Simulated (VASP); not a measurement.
# AlB4Te3 (P1) in VASP: single point with PBE

Aim: the single point of AlB4Te3 with PBE.

Everything below comes from runs of VASP 6.6.1. Logs are shortened: lines on timing, memory, paths and dates and some standing lists are left out, and cuts for length are marked.

## Step 1: The cell of the first run

The typed cell holds 8 atoms: a = 3.635 Å, b = 9.770 Å, c = 3.610 Å, α = 90.00°, β = 90.00°, γ = 90.00°.

## Step 2: Single point, PBE

File INCAR:

```
PREC = Accurate ; ENCUT = 420
EDIFF = 1E-6 ; ISMEAR = -1
SIGMA = 0.05 ; LREAL = False
LASPH = True ; NELM = 120
ALGO = Normal ; ISIF = 2
LWAVE = False ; LCHARG = False
GGA = PE ; NBANDS = 26
GGA_COMPAT = False
```

File KPOINTS:

```
Automatic mesh
0
Gamma
  4 2 4
```

File POSCAR:

```
AlB4Te3
1.0
    3.6348280000      0.0000000000      0.0000000000
    0.0000000000      9.7701240000      0.0000000000
    0.0000000000      0.0000000000      3.6104330000
Te Al B
3 1 4
Direct
    0.0011260505      0.3118337086      0.0044086125
   -0.0006256142      0.6889094755      0.0025124410
    0.5001843278     -0.0000680646     -0.0083034362
    0.4925014334      0.4973988048      0.5102102712
    0.5058514461      0.2124425442      0.5014409629
    0.5202433238      0.7833191268      0.4973735837
   -0.0004322075      0.1113073898      0.4961404906
   -0.0150290468      0.8914544995      0.4958759794
```

Potentials or basis: VASP PAW PBE potentials, release 64 (Te, Al, B).

The run is started by

```bash
> cat potpaw_PBE.64/Te/POTCAR potpaw_PBE.64/Al/POTCAR potpaw_PBE.64/B/POTCAR > POTCAR
> mpirun -np 1 vasp_std > vasp.out
```

OUTCAR:

```text
PREC = Accurate
   ENCUT = 420
   EDIFF = 1E-6
   ISMEAR = -1
   LREAL = False
   LASPH = True
   NELM = 120
   ISIF = 2
   GGA = PE

 ion  position               nearest neighbor table
   1  0.001  0.312  0.004-   7 2.64   7 2.68   5 2.72   5 2.74   5 2.74   5 2.76   4 3.11   4 3.13
                             4 3.14   4 3.17   3 3.55   3 3.55
   2  0.999  0.689  0.003-   6 2.66   8 2.66   6 2.69   8 2.70   6 2.76   6 2.79   4 3.14   4 3.17
                             4 3.17   4 3.20   3 3.54   3 3.54
   3  0.500  1.000  0.992-   8 2.73   5 2.73   8 2.75   6 2.77   7 2.77   7 2.77   5 2.77   7 2.79
                             7 2.80   6 2.80   8 2.80   8 2.82   2 3.54   2 3.54   1 3.55   1 3.55
   4  0.493  0.497  0.510-   1 3.11   1 3.13   2 3.14   1 3.14   1 3.17   2 3.17   2 3.17   2 3.20

   5  0.506  0.212  0.501-   7 2.05   7 2.09   1 2.72   3 2.73   1 2.74   1 2.74   1 2.76   3 2.77

   6  0.520  0.783  0.497-   8 1.99   2 2.66   2 2.69   2 2.76   3 2.77   2 2.79   3 2.80
   7  1.000  0.111  0.496-   5 2.05   5 2.09   8 2.15   1 2.64   1 2.68   3 2.77   3 2.77   3 2.79
                             3 2.80
   8  0.985  0.891  0.496-   6 1.99   7 2.15   2 2.66   2 2.70   3 2.73   3 2.75   3 2.80   3 2.82

  LATTYP: Found a simple orthorhombic cell.
 ALAT       =     3.6104330000
 B/A-ratio  =     1.0067568073
 C/A-ratio  =     2.7060809604

  Lattice vectors:

 A1 = (   0.0000000000,   0.0000000000,   3.6104330000)
 A2 = (   3.6348280000,   0.0000000000,   0.0000000000)
 A3 = (   0.0000000000,   9.7701240000,   0.0000000000)

Analysis of symmetry for initial positions (statically):
=====================================================================
 Subroutine PRICEL returns:
 Original cell was already a primitive cell.

 Routine SETGRP: Setting up the symmetry group for a
 simple orthorhombic supercell.

 Subroutine GETGRP returns: Found  1 space group operations
 (whereof  1 operations were pure point group operations)
 out of a pool of  8 trial point group operations.

The static configuration has the point symmetry C_1 .

Analysis of symmetry for dynamics (positions and initial velocities):
=====================================================================
 Subroutine PRICEL returns:
 Original cell was already a primitive cell.

 Routine SETGRP: Setting up the symmetry group for a
 simple orthorhombic supercell.

 Subroutine GETGRP returns: Found  1 space group operations
 (whereof  1 operations were pure point group operations)
 out of a pool of  8 trial point group operations.

The dynamic configuration has the point symmetry C_1 .

 Subroutine INISYM returns: Found  1 space group operations
 (whereof  1 operations are pure point group operations),
 and found     1 'primitive' translations

----------------------------------------------------------------------------------------

                                     Primitive cell

  volume of cell :     128.2163

  direct lattice vectors                    reciprocal lattice vectors
     3.634828000  0.000000000  0.000000000     0.275116182  0.000000000  0.000000000
     0.000000000  9.770124000  0.000000000     0.000000000  0.102352846  0.000000000
     0.000000000  0.000000000  3.610433000     0.000000000  0.000000000  0.276975089

  length of vectors
     3.634828000  9.770124000  3.610433000     0.275116182  0.102352846  0.276975089

  position of ions in fractional coordinates (direct lattice)
     0.001126050  0.311833709  0.004408613
     0.999374386  0.688909475  0.002512441
     0.500184328  0.999931935  0.991696564
     0.492501433  0.497398805  0.510210271
     0.505851446  0.212442544  0.501440963
     0.520243324  0.783319127  0.497373584
     0.999567793  0.111307390  0.496140491
     0.984970953  0.891454499  0.495875979

  ion indices of the primitive-cell ions
   primitive index   ion index
                 1           1
                 2           2
                 3           3
                 4           4
                 5           5
                 6           6
                 7           7
                 8           8

----------------------------------------------------------------------------------------

 KPOINTS: Automatic mesh

Automatic generation of k-mesh.
 Grid dimensions read from file:
 generate k-points for:    4    2    4

 Generating k-lattice:

  Cartesian coordinates                     Fractional coordinates (reciprocal lattice)
     0.068779045  0.000000000  0.000000000     0.250000000  0.000000000  0.000000000
     0.000000000  0.051176423  0.000000000     0.000000000  0.500000000  0.000000000
     0.000000000  0.000000000  0.069243772     0.000000000  0.000000000  0.250000000

  Length of vectors
     0.068779045  0.051176423  0.069243772

  Shift w.r.t. Gamma in fractional coordinates (k-lattice)
     0.000000000  0.000000000  0.000000000

 Subroutine IBZKPT returns following result:
 ===========================================

 Found     20 irreducible k-points:

 Following reciprocal coordinates:
            Coordinates               Weight
  0.000000  0.000000  0.000000      1.000000
  0.250000  0.000000  0.000000      2.000000
  0.500000  0.000000  0.000000      1.000000
  0.000000  0.500000  0.000000      1.000000
  0.250000  0.500000  0.000000      2.000000
  0.500000  0.500000  0.000000      1.000000
[... 12 lines left out ...]
  0.250000  0.500000  0.500000      2.000000
  0.500000  0.500000  0.500000      1.000000
   k-points           NKPTS =     20   k-points in BZ     NKDIM =     20   number of bands    NBANDS=     26
   number of dos      NEDOS =    301   number of ions     NIONS =      8
   total plane-waves  NPLWV =  40320
   dimension x,y,z NGX =    24 NGY =   70 NGZ =   24
   dimension x,y,z NGXF=    48 NGYF=  140 NGZF=   48
   ions per type =               3   1   4
   NGX,Y,Z   is equivalent  to a cutoff of  10.98, 11.91, 11.05 a.u.
   NGXF,Y,Z  is equivalent  to a cutoff of  21.95, 23.82, 22.10 a.u.
 SYSTEM =  unknown system
   PREC   = accura    normal or accurate (medium, high low for compatibility)
   ISTART =      0    job   : 0-new  1-cont  2-samecut
   ICHARG =      2    charge: 1-file 2-atom 10-const
   ISPIN  =      1    spin polarized calculation?
   LNONCOLLINEAR =      F non collinear calculations
   LSORBIT =      F    spin-orbit coupling
   LASPH  =      T    aspherical Exc in radial PAW
   ENCUT  =  420.0 eV  30.87 Ry    5.56 a.u.   6.07 16.33  6.03*2*pi/ulx,y,z
   NELM   =    120;   NELMIN=  2; NELMDL= -5     # of ELM steps
   EDIFF  = 0.1E-05   stopping-criterion for ELM
   LREAL  =      F    real-space projection
   EDIFFG = 0.1E-04   stopping-criterion for IOM
   NSW    =      0    number of steps for IOM
   IBRION =     -1    ionic relax: 0-MD 1-quasi-New 2-CG
   NFREE  =      0    steps in history (QN), initial steepest desc. (CG)
   ISIF   =      2    stress and relaxation
   ISYM   =      2    0-nonsym 1-usesym 2-fastsym
   POTIM  = 0.5000    time-step for ionic-motion
   TEBEG  =    0.0;   TEEND  =   0.0 temperature during run
   PSTRESS=    0.0 pullay stress
   NELECT =      33.0000    total number of electrons
   NUPDOWN=      -1.0000    fix difference up-down
   EMIN   =  10.00;   EMAX   =-10.00  energy-range for DOS
   EFERMI =   0.00;   METHOD = LEGACY
   ISMEAR =    -1;   SIGMA  =   0.05  broadening in eV -4-tet -1-fermi 0-gaus
   EFERMI_NEDOS =   21; number of points for ismear=-14 and -15
   IALGO  =     38    algorithm
   IMIX   =      4    mixing-type and parameters
     AMIX     =   0.40;   BMIX     =  1.00
     AMIX_MAG =   1.60;   BMIX_MAG =  1.00
  volume/ion in A,a.u.               =      16.03       108.16
  Fermi-wavevector in a.u.,A,eV,Ry     =   1.041354  1.967874 14.754405  1.084418
  Thomas-Fermi vector in A             =   2.175971
   LORBIT       =      0    0 simple, 1 ext, 2 COOP (PROOUT), +10 PAW based schemes
   GGA     = PE    functional components
   LHFCALC =     F    Hartree Fock is set to
   AEXX    =    0.0000 exact exchange contribution
   IVDW    =     0    specifies the selected vdW correction
   LEPSILON=     F    determine dielectric tensor
   LRPA    =     F    only Hartree local field effects (RPA)
 non-spin polarized calculation
  energy-cutoff  :      420.00
  volume of cell :      128.22
 maximum number of plane-waves:      2528
   NGX = 13   NGY = 33   NGZ = 13

 number of electron      33.0000002 magnetization

 Free energy of the ion-electron system (eV)
  ---------------------------------------------------
  ext. energy  EPLUGINS =         0.00000000
  ---------------------------------------------------
  free energy    TOTEN  =       -30.23007811 eV

  energy without entropy =      -30.20385564  energy(sigma->0) =      -30.21696688

 E-fermi :   8.3933     XC(G=0): -10.7527

 val. band max:        8.3828632523   @ k =   0.0000   0.0000   0.0000
 cond. band min:       8.3981045712   @ k =   0.5000   0.5000   0.2500
 fundamental gap:      0.0152413189
 Fermi energy:         8.3933100470

 k-point     1 :       0.0000    0.0000    0.0000
  band No.  band energies     occupation
      1      -6.6317      2.00000
      2      -5.3316      2.00000
      3      -4.6166      2.00000
      4      -0.0432      2.00000
      5       0.9732      2.00000
      6       3.6512      2.00000
[... 18 lines left out ...]
     25      12.5367      0.00000
     26      12.8345      0.00000

 k-point     2 :       0.2500    0.0000    0.0000
  band No.  band energies     occupation
      1      -6.0296      2.00000
      2      -4.7961      2.00000
      3      -4.2021      2.00000
      4       0.0627      2.00000
      5       0.2377      2.00000
      6       1.7386      2.00000
[... 18 lines left out ...]
     25      11.9347      0.00000
     26      12.2921      0.00000

 k-point     3 :       0.5000    0.0000    0.0000
  band No.  band energies     occupation
      1      -4.6333      2.00000
      2      -4.3799      2.00000
      3      -3.9296      2.00000
      4      -1.1290      2.00000
      5      -0.8439      2.00000
      6       0.0934      2.00000
[... 18 lines left out ...]
     25      11.9715      0.00000
     26      12.3847      0.00000

 k-point     4 :       0.0000    0.5000    0.0000
  band No.  band energies     occupation
      1      -6.5619      2.00000
      2      -5.6677      2.00000
      3      -4.1671      2.00000
      4      -0.9819      2.00000
      5       2.4329      2.00000
      6       3.7073      2.00000
[... 18 lines left out ...]
     25      12.9892      0.00000
     26      13.0352      0.00000

 k-point     5 :       0.2500    0.5000    0.0000
  band No.  band energies     occupation
      1      -5.9604      2.00000
      2      -5.1239      2.00000
      3      -3.8115      2.00000
      4      -0.4669      2.00000
      5       0.3796      2.00000
      6       1.3303      2.00000
[... 18 lines left out ...]
     25      11.8765      0.00000
     26      12.5376      0.00000

 k-point     6 :       0.5000    0.5000    0.0000
  band No.  band energies     occupation
      1      -4.6244      2.00000
      2      -4.2488      2.00000
      3      -4.1205      2.00000
      4      -1.0547      2.00000
      5      -0.8326      2.00000
      6       0.6732      2.00000
[... 311 lines left out ...]
 k-point    17 :       0.5000    0.0000    0.5000
  band No.  band energies     occupation
      1      -2.9636      2.00000
      2      -2.8482      2.00000
      3      -2.4206      2.00000
      4      -0.5456      2.00000
      5      -0.1617      2.00000
      6       0.5349      2.00000
[... 18 lines left out ...]
     25      13.3643      0.00000
     26      13.6043      0.00000

 k-point    18 :       0.0000    0.5000    0.5000
  band No.  band energies     occupation
      1      -4.6726      2.00000
      2      -3.9808      2.00000
      3      -2.8109      2.00000
      4      -2.6486      2.00000
      5      -1.5371      2.00000
      6       0.8934      2.00000
[... 18 lines left out ...]
     25      12.0483      0.00000
     26      12.3169      0.00000

 k-point    19 :       0.2500    0.5000    0.5000
  band No.  band energies     occupation
      1      -4.0963      2.00000
      2      -3.4906      2.00000
      3      -2.4373      2.00000
      4      -2.1094      2.00000
      5      -0.9483      2.00000
      6       1.4991      2.00000
[... 18 lines left out ...]
     25      12.9910      0.00000
     26      13.2147      0.00000

 k-point    20 :       0.5000    0.5000    0.5000
  band No.  band energies     occupation
      1      -2.9585      2.00000
      2      -2.7896      2.00000
      3      -2.5076      2.00000
      4      -0.5207      2.00000
      5      -0.1373      2.00000
      6       0.4329      2.00000
[... 18 lines left out ...]
     25      14.6507      0.00000
     26      14.9289      0.00000

------------------------ aborting loop because EDIFF is reached ----------------------------------------

  FORCE on cell =-STRESS in cart. coord.  units (eV):
  Direction    XX          YY          ZZ          XY          YZ          ZX
  --------------------------------------------------------------------------------------
  -------------------------------------------------------------------------------------
  Total       -8.8882415     -5.2445520      5.0620173     -0.1736884     -0.0295132     -0.0160238
  in kB     -111.0665285    -65.5353689     63.2544339     -2.1703913     -0.3687941     -0.2002323
  external PRESSURE =     -37.7824878 kB  Pullay stress =       0.0000000 kB

 VOLUME and BASIS-vectors are now :
 -----------------------------------------------------------------------------
  energy-cutoff  :      420.00
  volume of cell :      128.22
      direct lattice vectors                 reciprocal lattice vectors
     3.634828000  0.000000000  0.000000000     0.275116182  0.000000000  0.000000000
     0.000000000  9.770124000  0.000000000     0.000000000  0.102352846  0.000000000
     0.000000000  0.000000000  3.610433000     0.000000000  0.000000000  0.276975089

 POSITION                                       TOTAL-FORCE (eV/Angst)
 -----------------------------------------------------------------------------------
      0.00409      3.04665      0.01592         0.006361      0.436028     -0.020558
      3.63255      6.73073      0.00907        -0.255726     -0.353242     -0.007350
      1.81808      9.76946      3.58045        -0.082827      0.035214      0.075253
      1.79016      4.85965      1.84208         0.047609      0.023621     -0.044734
      1.83868      2.07559      1.81042         0.035654     -1.133374      0.006106
      1.89100      7.65313      1.79573         0.484598      1.016371     -0.009326
      3.63326      1.08749      1.79128        -0.063523     -0.282199     -0.013753
      3.58020      8.70962      1.79033        -0.172146      0.257580      0.014363
 -----------------------------------------------------------------------------------
    total drift:                                0.000149     -0.000029     -0.000153

  FREE ENERGIE OF THE ION-ELECTRON SYSTEM (eV)
  ---------------------------------------------------
  free  energy   TOTEN  =       -30.2300781124 eV

  energy  without entropy=      -30.2038556447  energy(sigma->0) =      -30.21696688
```

Wall time 45 s (1 thread of Intel Xeon (Emerald Rapids), shared host); peak memory 0.21 GiB.

Results:

| Item | Value |
| --- | --- |
| Free energy | -30.2301 eV |
| Pressure | -3.8 GPa |
| Largest force | 1.134 eV/Å |
| Band gap on the k mesh | zero (an odd number of electrons rules out a gap without spin polarisation) |

Forces on the atoms (eV/Å):
```
Te   0.006  0.436 -0.021
Te  -0.256 -0.353 -0.007
Te  -0.083  0.035  0.075
Al   0.048  0.024 -0.045
B    0.036 -1.133  0.006
B    0.485  1.016 -0.009
B   -0.064 -0.282 -0.014
B   -0.172  0.258  0.014
```

Caveat: the k points lie up to 0.44 Å⁻¹ apart, too coarse for converged energies and pressures of a metal; spin-orbit coupling is left out, which moves the levels of the heavy elements; an odd number of electrons without spin polarisation forces a metal; a magnetic or distorted state may lie lower.
